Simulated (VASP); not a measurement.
Set up this calculation in VASP 6.6.1, as the native input.

- Task: single point
- Functional: PBE
- Potentials or basis: VASP PAW PBE potentials, release 64 (Tm_3, B, Au), 4f in core
- Cutoff: 500 eV
- k mesh: 6 × 6 × 4
- Occupations: gaussian, width 0.2 eV
- Spin: no spin polarisation
- Dipole correction: no
- Further INCAR settings: ALGO = Normal; EDIFF = 1e-06; NBANDS = 40

The structure of TmB3Au lies in POSCAR:

```
TmB3Au
1.0
   -0.0002982508      2.6560602604      3.6124927316
    0.0011816896      2.6530871513     -3.6103438151
   -6.1770033918     -0.0006995771      0.0011750582
Tm B Au
2 6 2
Direct
    0.5333807509      0.4672718544      1.0000431941
    0.5328362986      0.4666060185      0.5000936406
    0.3748446162      0.9459393832      0.7499245839
    0.3749356446      0.9460048755      0.2501037814
    0.0541041782      0.6250723630      0.7500568494
    0.0540845969      0.6251118058      0.2497579390
    0.1608137787      0.8389380484      0.4999864655
    0.1610065219      0.8395594482      0.9999929330
    0.8958117115      0.1038822898      0.7500707945
    0.8958280223      0.1039677933      0.2499698186
```

The input as run:

INCAR

```
ALGO = Normal
EDIFF = 1E-6
ENCUT = 500
GGA = PE
GGA_COMPAT = False
ISIF = 2
ISMEAR = 0
LASPH = True
LCHARG = True
LELF = True
LMAXMIX = 6
LREAL = False
LVHAR = True
LWAVE = False
NBANDS = 40
NELM = 200
PREC = Accurate
SIGMA = 0.2
```

KPOINTS

```
k-points
0
Gamma
  6 6 4
```

Potentials or basis: VASP PAW PBE potentials, release 64 (Tm_3, B, Au), 4f in core.

The run is started by

```console
$ cat potpaw_PBE.64/Tm_3/POTCAR potpaw_PBE.64/B/POTCAR potpaw_PBE.64/Au/POTCAR > POTCAR
$ mpirun -np 1 vasp_std > vasp.out
```

It gave:

```json
{
  "Pressure": "0.3 GPa",
  "Largest force": "0.026 eV/Å",
  "Band gap on the k mesh": "zero (bands 29 and 30 overlap by 1.60 eV)"
}
```

Caveat: spin-orbit coupling is left out, which moves the levels of the heavy elements; the 4f electrons are frozen in the core, so they carry no moment and show no levels.

It took 4.5 min on 1 thread of Intel(R) Xeon(R) Platinum 8375C CPU @ 2.90GHz (Ice Lake), with other jobs on the host, peak memory 0.44 GiB.
